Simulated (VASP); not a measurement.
Input of a VASP 6.6.1 run:

Contents of INCAR:

```
SYSTEM = Al3Co2
PREC = Accurate
ENCUT = 400
EDIFF = 1E-6
ISMEAR = -1
SIGMA = 0.1137
LREAL = Auto
LASPH = .True.
NELM = 120
ALGO = Normal
ISIF = 2
LWAVE = .False.
LCHARG = .False.
GGA = PE
ISYM = -1
NBANDS = 70
GGA_COMPAT = .False.
```

Contents of KPOINTS:

```
explicit points
1
Reciprocal
  0.25000000   0.25000000   0.25000000 1
```

File POSCAR:

```
Al3Co2
1.0
    6.8856700000      0.2998370000     -0.1355360000
    0.2998370000      6.3232090000      0.0556060000
   -0.1355360000      0.0556060000      6.4305730000
Al Co
12 8
Direct
    0.5488602308      0.2692956105      0.9017546132
    0.9276020044      0.6386177484     -0.0748102095
    0.5304863248      0.3296859792      0.5066759177
    0.7005834500      0.7382697040      0.3641247916
    0.3944114674      0.9881153888      0.5904170295
    0.1728027705      0.3350442576      0.3630807901
    0.9242740795      0.9677477276      0.6959912953
    0.4331911694      0.7570980599      1.0606587941
    0.0925688919      0.8733125581      0.2071645869
   -0.0798167571      0.2364031300      0.0206923277
    0.8912813942      0.3700765227      0.5814779243
    0.2283253118      0.6429493209      0.7073821352
    0.7671907849      0.9356485669      0.0281152700
    0.5958497708      0.6063375243      0.7191544346
    0.8035075356      0.1248536915      0.3356782643
    0.2650997910      0.4553127063      0.0623470796
    0.4406474214      0.1087542481      0.2266798309
    0.3484527772      0.6727170631      0.3944066556
    0.6820598536      0.4591357303      0.1246454963
    0.1973087248      0.2703434252      0.7995641631
```

Potentials or basis: VASP PAW PBE potentials, release 64 (Al, Co).

Run with:

```bash
$ cat potpaw_PBE.64/Al/POTCAR potpaw_PBE.64/Co/POTCAR > POTCAR
$ mpirun -np 1 vasp_std > vasp.out
```

(1) Predict the largest force.

(2) What does it give for the pressure?

Results:

(1) 2.842 eV/Å.

(2) 2.6 GPa.

Caveat: the atoms stand as in a frame of molecular dynamics; the run has no spin polarisation.

Timing: the PBE single point behind this (20 atoms in its input) took 37 s of wall time on one MPI rank of Intel Xeon 6975P-C (Granite Rapids). The host was shared, so the time is rough.
